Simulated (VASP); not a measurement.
Set up this calculation in VASP 6.6.1, as the native input.

* Task: single point
* Functional: PBE
* Potentials or basis: VASP PAW PBE potentials, release 64 (Si)
* Cutoff: 500 eV
* k mesh: 4 × 4 × 4
* Occupations: gaussian, width 0.01 eV
* Spin: no spin polarisation
* Dipole correction: no
* Further INCAR settings: ALGO = Normal; EDIFF = 1e-06; NBANDS = 11

The structure of Si lies in POSCAR:

```
Si
1.0
    0.0000000000      2.7221188733      2.7221188733
    2.7221188733      0.0000000000      2.7221188733
    2.7221188733      2.7221188733      0.0000000000
Si
2
Direct
    0.0000000000      0.0000000000      0.0000000000
    0.2500000000      0.2500000000      0.2500000000
```

The input as run:

INCAR

```
PREC = Accurate
ENCUT = 500
EDIFF = 1E-6
ISMEAR = 0
SIGMA = 0.01
LREAL = F
LASPH = T
NELM = 120
ALGO = Normal
ISIF = 2
LWAVE = F
LCHARG = F
GGA = PE
NBANDS = 11
GGA_COMPAT = F
```

KPOINTS

```
Automatic mesh
0
Gamma
  4 4 4
```

Potentials or basis: VASP PAW PBE potentials, release 64 (Si).

Command:

```bash
$ cat potpaw_PBE.64/Si/POTCAR > POTCAR
$ mpirun -np 1 vasp_std > vasp.out
```

It gave:

The pressure is 1.8 GPa. The band gap on the k mesh is 0.71 eV (least direct gap 2.54 eV).

Caveat: the k points lie up to 0.50 Å⁻¹ apart.

Run time: 6 s on 1 thread of Intel Xeon 8259CL, on a shared host, peak memory 0.14 GiB.
